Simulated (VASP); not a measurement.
A run of VASP 6.6.1:

INCAR

```
PREC = Accurate
ENCUT = 600
EDIFF = 1E-6
ISMEAR = 0
SIGMA = 0.05
LREAL = False
LASPH = True
NELM = 200
ALGO = Normal
ISIF = 2
LWAVE = False
LCHARG = False
ISPIN = 2
MAGMOM = 0.5 0
LORBIT = 11
LMAXMIX = 6
LDAU = True
LDAUTYPE = 2
LDAUL = 3 -1
LDAUU = 6 0
LDAUJ = 0 0
LDAUPRINT = 1
GGA = PE
NBANDS = 30
GGA_COMPAT = False
```

KPOINTS

```
regular mesh
0
Gamma
  8 8 8
```

POSCAR

```
YbBi
1.0
    4.0763409726      0.0000000000      0.0000000000
   -2.0381704863      3.5302148368      0.0000000000
    0.0000000000      0.0000000000      4.6625063472
Yb Bi
1 1
Direct
    0.0000000000      0.0000000000      0.0000000000
    0.6666666667      0.3333333333      0.5000000000
```

Potentials or basis: VASP PAW PBE potentials, release 64 (Yb, Bi_d).

Launch:

```bash
$ cat potpaw_PBE.64/Yb/POTCAR potpaw_PBE.64/Bi_d/POTCAR > POTCAR
$ mpirun -np 1 vasp_std > vasp.out
```

Hardware: 1 thread of Intel Xeon 8259CL (shared host).

Problem. Estimate the wall time of this run.

Solution. It took 19 min on 1 thread of Intel Xeon 8259CL (shared host), peak memory 0.41 GiB. Counts: scf iterations 29, k points 50.
